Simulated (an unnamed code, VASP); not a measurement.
**H2C18N: VASP beside the unnamed code**

```
C N H
1.0
     7.39800    0.00000    0.00000
    -3.69900    6.40686    0.00000
     0.00000    0.00000   12.00000
C N H
18 1 2
Cartesian
  -0.0475 0.0744 0.9896
  1.1792 0.7655 0.8952
  -1.2798 2.1931 0.8282
  -0.0493 2.9036 0.8205
  -2.4985 4.3197 0.9897
  -1.2867 5.0365 0.8953
  2.4214 0.0588 0.9181
  3.6498 0.7680 0.9098
  1.1832 2.1923 0.8297
  2.4161 2.9100 0.8893
  -0.0490 4.3266 0.8296
  1.1890 5.0354 0.8892
  4.8792 0.0580 0.9141
  6.1232 0.7649 0.8916
  3.6496 2.1876 0.9141
  4.8838 2.9116 0.8918
  2.4049 4.3205 0.9853
  3.6515 5.0402 1.4435
  3.7210 5.0807 2.9496
  3.7123 4.1252 3.3180
  2.8868 5.5469 3.3178
```

Alike in both runs: functional PBE; k mesh 2 × 2 × 1; occupations gaussian, width 0.02 eV; collinear spin.

The unnamed code relaxed the structure, and its values are those at the end. VASP's run is a single point on that final structure, the one shown.

|  | VASP | unnamed code |
| --- | --- | --- |
| version | VASP 6.6.1 | unnamed code |
| potentials or method | VASP PAW PBE potentials, release 64 (C, N, H) | scalar-relativistic, plane waves, PAW |
| plane-wave cutoff (eV) | 520 | 420 |
| valence electrons in the cell | 79 | 79 |

The unnamed code gave:

```
rms of the force components (eV/Å) : 0.003
net moment per atom (μB)           : 0.00
```

Task: What did VASP give for the same quantities?

Result: rms of the force components (eV/Å): 0.008; net moment per atom (μB): 0.00.

The unnamed code's warnings: filled band counts differ across k points, seeded moment not kept, xc potential rough in thin density.

The k mesh is coarse, so the values compare programs but aren't converged.

How long it took:

- unnamed code: 145 s of wall time on 2 threads of an Intel Xeon Platinum 8488C (Sapphire Rapids), started by `dft run input.yaml --threads 2 --pin off --max-ram 5120MiB --backend cpu --events-out ev --progress --plain --runs-dir out`.

Each run was timed once on a host shared with other jobs, which can slow it. The unnamed code's time covers its whole relaxation, of 16 steps. The unnamed code was a development build. These times show the scale of the cost.
